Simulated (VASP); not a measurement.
# NaI (Fm-3m) in VASP: single point with PBE

Aim: the single point of NaI with PBE.

All numbers are computed with VASP 6.6.1; they aren't measurements. Logs are shortened: lines on timing, memory, paths and dates and some standing lists are left out, and cuts for length are marked.

## 1. The cell of the first run

Symmetry: Fm-3m, No. 225, cubic system. The conventional cell has a = 6.528 Å, b = 6.528 Å, c = 6.528 Å, α = 90.00°, β = 90.00°, γ = 90.00°. Within 4.3 Å of Na (site symmetry m-3m) lie 6 I at 3.26 Å. I (site symmetry m-3m) has 6 Na at 3.26 Å within 4.3 Å.

## 2. Single point, PBE, non-collinear spin, zero start, spin-orbit coupling

Input file POSCAR:

```
NaI
1.0
    0.0000000000      3.2640968622      3.2640968622
    3.2640968622      0.0000000000      3.2640968622
    3.2640968622      3.2640968622      0.0000000000
Na I
1 1
Direct
    0.0000000000      0.0000000000      0.0000000000
    0.5000000000      0.5000000000      0.5000000000
```

Input file INCAR.step1:

```
PREC = Accurate
ENCUT = 520
EDIFF = 1E-7
ISMEAR = 0
SIGMA = 0.02
LREAL = F
LASPH = T
NELM = 150
ALGO = Normal
ISIF = 2
LWAVE = F
LCHARG = T
MAGMOM = 0 0 0 0 0 0
LSORBIT = T
GGA_COMPAT = F
LORBMOM = T
GGA = PE
NBANDS = 26
```

Input file KPOINTS.step1:

```
regular mesh
0
Gamma
  6 6 6
```

Input file INCAR.step2:

```
PREC = Accurate
ENCUT = 520
EDIFF = 1E-7
ISMEAR = -5
SIGMA = 0.02
LREAL = F
LASPH = T
NELM = 150
ALGO = Normal
ISIF = 2
LWAVE = F
LCHARG = F
MAGMOM = 0 0 0 0 0 0
LORBIT = 11
LSORBIT = T
GGA_COMPAT = F
LORBMOM = T
GGA = PE
NBANDS = 26
NEDOS = 1001
ICHARG = 11
```

Input file KPOINTS.step2:

```
regular mesh
0
Gamma
  9 9 9
```

Potentials or basis: VASP PAW PBE potentials, release 64 (Na_pv, I).

Launch:

```console
cat potpaw_PBE.64/Na_pv/POTCAR potpaw_PBE.64/I/POTCAR > POTCAR
cp INCAR.step1 INCAR
cp KPOINTS.step1 KPOINTS
mpirun -np 1 vasp_ncl > vasp.out
cp INCAR.step2 INCAR
cp KPOINTS.step2 KPOINTS
mpirun -np 1 vasp_ncl > vasp.out
```

OUTCAR:

```text
PREC = Accurate
   ENCUT = 520
   EDIFF = 1E-7
   ISMEAR = -5
   LREAL = F
   LASPH = T
   NELM = 150
   ISIF = 2
   LORBIT = 11
   LSORBIT = T
   GGA = PE
   ICHARG = 11

 ion  position               nearest neighbor table
   1  0.000  0.000  0.000-
   2  0.500  0.500  0.500-

  LATTYP: Found a face centered cubic cell.
 ALAT       =     6.5281937244

  Lattice vectors:

 A1 = (   0.0000000000,   3.2640968622,   3.2640968622)
 A2 = (   3.2640968622,   0.0000000000,   3.2640968622)
 A3 = (   3.2640968622,   3.2640968622,   0.0000000000)

Analysis of symmetry for initial positions (statically):
=====================================================================
 Subroutine PRICEL returns:
 Original cell was already a primitive cell.

 Routine SETGRP: Setting up the symmetry group for a
 face centered cubic supercell.

 Subroutine GETGRP returns: Found 48 space group operations
 (whereof 48 operations were pure point group operations)
 out of a pool of 48 trial point group operations.

The static configuration has the point symmetry O_h .

Analysis of symmetry for dynamics (positions and initial velocities):
=====================================================================
 Subroutine PRICEL returns:
 Original cell was already a primitive cell.

 Routine SETGRP: Setting up the symmetry group for a
 face centered cubic supercell.

 Subroutine GETGRP returns: Found 48 space group operations
 (whereof 48 operations were pure point group operations)
 out of a pool of 48 trial point group operations.

The dynamic configuration has the point symmetry O_h .

Analysis of structural, dynamic, and magnetic symmetry:
=====================================================================
 Subroutine PRICEL returns:
 Original cell was already a primitive cell.

 Routine SETGRP: Setting up the symmetry group for a
 face centered cubic supercell.

 Subroutine GETGRP returns: Found 48 space group operations
 (whereof 48 operations were pure point group operations)
 out of a pool of 48 trial point group operations.

The overall configuration has the point symmetry O_h .

 Subroutine INISYM returns: Found 48 space group operations
 (whereof 48 operations are pure point group operations),
 and found     1 'primitive' translations

----------------------------------------------------------------------------------------

                                     Primitive cell

  volume of cell :      69.5535

  direct lattice vectors                    reciprocal lattice vectors
     0.000000000  3.264096862  3.264096862    -0.153181729  0.153181729  0.153181729
     3.264096862  0.000000000  3.264096862     0.153181729 -0.153181729  0.153181729
     3.264096862  3.264096862  0.000000000     0.153181729  0.153181729 -0.153181729

  length of vectors
     4.616130051  4.616130051  4.616130051     0.265318537  0.265318537  0.265318537

  position of ions in fractional coordinates (direct lattice)
     0.000000000  0.000000000  0.000000000
     0.500000000  0.500000000  0.500000000

  ion indices of the primitive-cell ions
   primitive index   ion index
                 1           1
                 2           2

----------------------------------------------------------------------------------------

 KPOINTS: regular mesh

Automatic generation of k-mesh.
 Grid dimensions read from file:
 generate k-points for:    9    9    9

 Generating k-lattice:

  Cartesian coordinates                     Fractional coordinates (reciprocal lattice)
    -0.017020192  0.017020192  0.017020192     0.111111111  0.000000000  0.000000000
[... 85 lines left out ...]
   LORBIT       =     11    0 simple, 1 ext, 2 COOP (PROOUT), +10 PAW based schemes
   GGA     = PE    functional components
   LHFCALC =     F    Hartree Fock is set to
   AEXX    =    0.0000 exact exchange contribution
   IVDW    =     0    specifies the selected vdW correction
   LEPSILON=     F    determine dielectric tensor
   LRPA    =     F    only Hartree local field effects (RPA)
 Fermi weights with tetrahedron method with Bloechl corrections
  energy-cutoff  :      520.00
  volume of cell :       69.55
 maximum number of plane-waves:      3786

 number of electron      13.9999993 magnetization      -0.0000000      0.0000000      0.0000000

 Free energy of the ion-electron system (eV)
  ---------------------------------------------------
  ext. energy  EPLUGINS =         0.00000000
  ---------------------------------------------------
  free energy    TOTEN  =        -5.51096030 eV

  energy without entropy =       -5.51096030  energy(sigma->0) =       -5.51096030

 E-fermi :   0.9747     XC(G=0):  -7.6044

 val. band max:        0.9622828632   @ k =   0.0000   0.0000   0.0000
 cond. band min:       4.2038681961   @ k =   0.0000   0.0000   0.0000
 fundamental gap:      3.2415853329
 Fermi energy:         0.9747301836

 k-point     1 :       0.0000    0.0000    0.0000
  band No.  band energies     occupation
      1     -21.9545      1.00000
      2     -21.9545      1.00000
      3     -21.7760      1.00000
      4     -21.7760      1.00000
      5     -21.7760      1.00000
      6     -21.7760      1.00000
[... 685 lines left out ...]
     25      12.0178      0.00000
     26      12.0178      0.00000

 [... further k-points ...]
[... 5 lines left out ...]
  --------------------------------------------------------------------------------------
  -------------------------------------------------------------------------------------
  Total        0.0175745      0.0175745      0.0175745      0.0000000      0.0000000     -0.0000000
  in kB        0.4048317      0.4048317      0.4048317      0.0000000      0.0000000     -0.0000000
  external PRESSURE =       0.4048317 kB  Pullay stress =       0.0000000 kB

 VOLUME and BASIS-vectors are now :
 -----------------------------------------------------------------------------
  energy-cutoff  :      520.00
  volume of cell :       69.55
      direct lattice vectors                 reciprocal lattice vectors
     0.000000000  3.264096862  3.264096862    -0.153181729  0.153181729  0.153181729
     3.264096862  0.000000000  3.264096862     0.153181729 -0.153181729  0.153181729
     3.264096862  3.264096862  0.000000000     0.153181729  0.153181729 -0.153181729

 POSITION                                       TOTAL-FORCE (eV/Angst)
 -----------------------------------------------------------------------------------
      0.00000      0.00000      0.00000         0.000000      0.000000     -0.000000
      3.26410      3.26410      3.26410        -0.000000      0.000000      0.000000
 -----------------------------------------------------------------------------------
    total drift:                                0.000000      0.000000      0.000000

  FREE ENERGIE OF THE ION-ELECTRON SYSTEM (eV)
  ---------------------------------------------------
  free  energy   TOTEN  =        -5.5109602964 eV

  energy  without entropy=       -5.5109602964  energy(sigma->0) =       -5.51096030

 orbital moment (x)

 # of ion     p       d       tot
 ----------------------------------------
  1        -0.000   0.000  -0.000
  2         0.000  -0.000   0.000
 ----------------------------------------
            0.000  -0.000   0.000

 orbital moment (y)

 # of ion     p       d       tot
 ----------------------------------------
  1         0.000   0.000   0.000
  2        -0.000   0.000  -0.000
 ----------------------------------------
           -0.000   0.000  -0.000

 orbital moment (z)

 # of ion     p       d       tot
 ----------------------------------------
  1         0.000   0.000   0.000
  2        -0.000   0.000  -0.000
 ----------------------------------------
           -0.000   0.000  -0.000

 Spin-Orbit-Coupling matrix elements

 Ion:    1  E_soc:     -0.0007824
 l=   1
     0.0000000    -0.0001304    -0.0001304
    -0.0001304     0.0000000    -0.0001304
    -0.0001304    -0.0001304     0.0000000
 l=   2
     0.0000000     0.0000000     0.0000000     0.0000000     0.0000000
     0.0000000     0.0000000     0.0000000     0.0000000     0.0000000
     0.0000000     0.0000000     0.0000000     0.0000000     0.0000000
     0.0000000     0.0000000     0.0000000     0.0000000     0.0000000
     0.0000000     0.0000000     0.0000000     0.0000000     0.0000000
 l=   3
     0.0000000     0.0000000     0.0000000     0.0000000     0.0000000     0.0000000     0.0000000
     0.0000000     0.0000000     0.0000000     0.0000000     0.0000000     0.0000000     0.0000000
     0.0000000     0.0000000     0.0000000     0.0000000     0.0000000     0.0000000     0.0000000
     0.0000000     0.0000000     0.0000000     0.0000000     0.0000000     0.0000000     0.0000000
     0.0000000     0.0000000     0.0000000     0.0000000     0.0000000     0.0000000     0.0000000
     0.0000000     0.0000000     0.0000000     0.0000000     0.0000000     0.0000000     0.0000000
     0.0000000     0.0000000     0.0000000     0.0000000     0.0000000     0.0000000     0.0000000

 Ion:    2  E_soc:     -0.2484439
 l=   1
     0.0000000    -0.0413972    -0.0413972
    -0.0413972     0.0000000    -0.0413972
    -0.0413972    -0.0413972     0.0000000
 l=   2
     0.0000000    -0.0000021     0.0000000    -0.0000021    -0.0000080
    -0.0000021     0.0000000    -0.0000060    -0.0000021    -0.0000020
     0.0000000    -0.0000060     0.0000000    -0.0000060     0.0000000
    -0.0000021    -0.0000021    -0.0000060     0.0000000    -0.0000020
    -0.0000080    -0.0000020     0.0000000    -0.0000020     0.0000000
 l=   3
     0.0000000     0.0000000     0.0000000     0.0000000     0.0000000     0.0000000     0.0000000
     0.0000000     0.0000000     0.0000000     0.0000000     0.0000000     0.0000000     0.0000000
     0.0000000     0.0000000     0.0000000     0.0000000     0.0000000     0.0000000     0.0000000
     0.0000000     0.0000000     0.0000000     0.0000000     0.0000000     0.0000000     0.0000000
     0.0000000     0.0000000     0.0000000     0.0000000     0.0000000     0.0000000     0.0000000
     0.0000000     0.0000000     0.0000000     0.0000000     0.0000000     0.0000000     0.0000000
     0.0000000     0.0000000     0.0000000     0.0000000     0.0000000     0.0000000     0.0000000

 total charge

# of ion       s       p       d       tot
------------------------------------------
    1        0.041   5.970   0.000   6.011
    2        1.494   2.848   0.002   4.345
--------------------------------------------------
tot          1.535   8.819   0.002  10.356

 magnetization (x)

# of ion       s       p       d       tot
------------------------------------------
    1       -0.000  -0.000   0.000  -0.000
    2       -0.000   0.000   0.000  -0.000
--------------------------------------------------
tot         -0.000   0.000   0.000  -0.000

 magnetization (y)

# of ion       s       p       d       tot
------------------------------------------
    1       -0.000   0.000   0.000  -0.000
    2       -0.000   0.000  -0.000  -0.000
--------------------------------------------------
tot         -0.000   0.000  -0.000  -0.000

 magnetization (z)

# of ion       s       p       d       tot
------------------------------------------
    1        0.000   0.000   0.000   0.000
    2        0.000   0.000   0.000   0.000
--------------------------------------------------
tot          0.000   0.000   0.000   0.000
```

Wall time 2.9 min (1 thread of Intel Xeon 8481C, shared host); peak memory 0.42 GiB.

What came out:

| Quantity | Value |
| --- | --- |
| Net moment | 0.00 μB per cell |
| Valence electrons inside the program's atomic spheres | Na 6.01; I 4.34 |

Moments on the atoms (μB; x, y, z):
```
Na  0.00 0.00 0.00
I   0.00 0.00 0.00
```
